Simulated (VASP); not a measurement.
Set up this calculation in VASP 6.6.1, as the native input.

```yaml
Task: dielectric tensor
Functional: r2SCAN
Potentials_or_basis: VASP PAW PBE potentials, release 64 (Zr_sv, O)
Cutoff: 580 eV
k_mesh: 6 × 6 × 4
Occupations: gaussian, width 0.01 eV
Spin: no spin polarisation
Dipole_correction: no
Further_INCAR_settings: ALGO = Normal; EDIFF = 1e-08
```

The structure of ZrO2 lies in POSCAR:

```
ZrO2
1.0
    3.5290079683      0.0000000000      0.0000000000
    0.0000000000      3.5290079683      0.0000000000
    0.0000000000      0.0000000000      5.1226166181
Zr O
2 4
Direct
    0.0000000000      0.0000000000      0.0000000000
    0.5000000000      0.5000000000      0.5000000000
    0.0000000000      0.5000000000      0.2910584848
    0.0000000000      0.5000000000      0.7910584848
    0.5000000000      0.0000000000      0.7089415152
    0.5000000000      0.0000000000      0.2089415152
```

This cell differs from its parent crystal: strain -2.0%.

One way to write it, as run:

INCAR

```
PREC = Accurate
ENCUT = 580
EDIFF = 1E-8
ISMEAR = 0
SIGMA = 0.01
LREAL = False
LASPH = True
NELM = 120
ALGO = Normal
ISIF = 2
LWAVE = False
LCHARG = False
METAGGA = R2SCAN
LMIXTAU = True
LCALCEPS = True
GGA_COMPAT = False
KPAR = 4
```

KPOINTS

```
regular mesh
0
Gamma
  6 6 4
```

Potentials or basis: VASP PAW PBE potentials, release 64 (Zr_sv, O).

Command:

```sh
$ cat potpaw_PBE.64/Zr_sv/POTCAR potpaw_PBE.64/O/POTCAR > POTCAR
$ mpirun -np 4 vasp_std > vasp.out
```

It gave:

```yaml
Band_gap_on_the_k_mesh: 4.64 eV (least direct gap 4.80 eV)
Electronic_dielectric_tensor_diagonal: 5.24, 5.24, 4.89
Born_charges_mean_of_the_diagonal: Zr +5.51; O -2.75 e
```

Caveat: the cell differs from its parent crystal (strain -2.0%).

Run time: 24 min on 4 MPI ranks on Oxide Virtual Turin-like Processor (shared host), peak memory 0.49 GiB a rank.
